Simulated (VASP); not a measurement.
Here is a VASP 6.6.1 calculation.

INCAR

```
SYSTEM = GdN
  ALGO = Normal
  EDIFF = 1E-6
  ENCUT = 520
  GGA = PE
  ISIF = 2
  ISMEAR = 0
  ISPIN = 2
  LASPH = .True.
  LCHARG = .True.
  LDAU = .True.
  LDAUJ = 0 0
  LDAUL = 3 -1
  LDAUPRINT = 1
  LDAUTYPE = 2
  LDAUU = 5 0
  LELF = .True.
  LMAXMIX = 6
  LORBIT = 11
  LREAL = .False.
  LVHAR = .True.
  LWAVE = .False.
  MAGMOM = 7.64 7.64 0 0
  NBANDS = 35
  NELM = 150
  PREC = Accurate
  SIGMA = 0.05
```

KPOINTS

```
k-points
0
Gamma
  10 10 6
  0 0 0
```

Contents of POSCAR:

```
GdN
1.0
    3.4759759491      0.0000000000      0.0000000000
   -1.7379879745      3.0102834748      0.0000000000
    0.0000000000      0.0000000000      6.1148182391
Gd N
2 2
Direct
    0.0000000000      0.0000000000      0.0000000000
    0.0000000000      0.0000000000      0.5000000000
    0.3333333333      0.6666666667      0.2500000000
    0.6666666667      0.3333333333      0.7500000000
```

Potentials or basis: VASP PAW PBE potentials, release 64 (Gd, N).

Command:

```bash
$ cat potpaw_PBE.64/Gd/POTCAR potpaw_PBE.64/N/POTCAR > POTCAR
$ mpirun -np 1 vasp_std > vasp.out
```

(1) What does it give for the site moments?

(2) Predict the band gap on the k mesh.

Results:

(1) Gd +6.87; N -0.10 μB.

(2) zero (filled and empty bands overlap).

Caveat: spin-orbit coupling is left out, which moves the levels of the heavy elements.

The PBE+U single point behind this (4 atoms in its input) took 13 min (wall time) on one MPI rank of Intel Xeon 8259CL. The host was shared with other jobs, which can slow a run.
